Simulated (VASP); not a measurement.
A run of VASP 6.6.1 is set up as follows.

The input POSCAR:

```
SnO2
1.0
    1.6048204442      0.9265435155      4.3549526356
   -1.6048204442      0.9265435155      4.3549526356
    0.0000000000     -1.8530870310      4.3549526356
Sn O
1 2
Direct
    0.5000000000      0.5000000000      0.5000000000
    0.2412464623      0.2412464623      0.2412464623
    0.7587535377      0.7587535377      0.7587535377
```

File INCAR.step1:

```
SYSTEM = SnO2
PREC = Accurate
ENCUT = 520
ISMEAR = 0
SIGMA = 0.02
LREAL = .FALSE.
LASPH = .TRUE.
NELM = 80
NBANDS = 20
GGA = PE
ALGO = Normal
EDIFF = 1E-4
LWAVE = .TRUE.
LCHARG = .FALSE.
```

INCAR.step2

```
SYSTEM = SnO2
PREC = Accurate
ENCUT = 520
EDIFF = 1E-7
ISMEAR = 0
SIGMA = 0.02
LREAL = .FALSE.
LASPH = .TRUE.
NELM = 80
ALGO = Normal
ISIF = 2
LWAVE = .FALSE.
LCHARG = .FALSE.
METAGGA = R2SCAN
LMIXTAU = .TRUE.
NBANDS = 20
ISTART = 1
```

KPOINTS

```
Automatic mesh
0
G
  12 12 12
  0 0 0
```

Potentials or basis: VASP PAW PBE potentials, release 64 (Sn_d, O).

The run is started by

```sh
$ cat potpaw_PBE.64/Sn_d/POTCAR potpaw_PBE.64/O/POTCAR > POTCAR
$ cp INCAR.step1 INCAR
$ mpirun -np 1 vasp_std > vasp.out
$ cp INCAR.step2 INCAR
$ mpirun -np 1 vasp_std > vasp.out
```

Estimate the pressure.

1.2 GPa.

Predict the largest force.

0.087 eV/Å.

What does it give for the band gap on the k mesh?

2.44 eV (least direct gap 2.47 eV).

Forces on the atoms (eV/Å):
```
Sn   0.000  0.000  0.000
O    0.000  0.000  0.087
O    0.000  0.000 -0.087
```

Caveat: the PAW data sets were made with another functional, which shifts forces and pressure a little; spin-orbit coupling is left out, which moves the levels of the heavy elements. A k mesh can miss the band edges.

Cost: the r2SCAN single point behind this (3 atoms in its input) took 8.7 min (wall time) on one MPI rank of Intel Xeon Platinum 8488C (Sapphire Rapids). The host was shared with other jobs, which can slow a run.
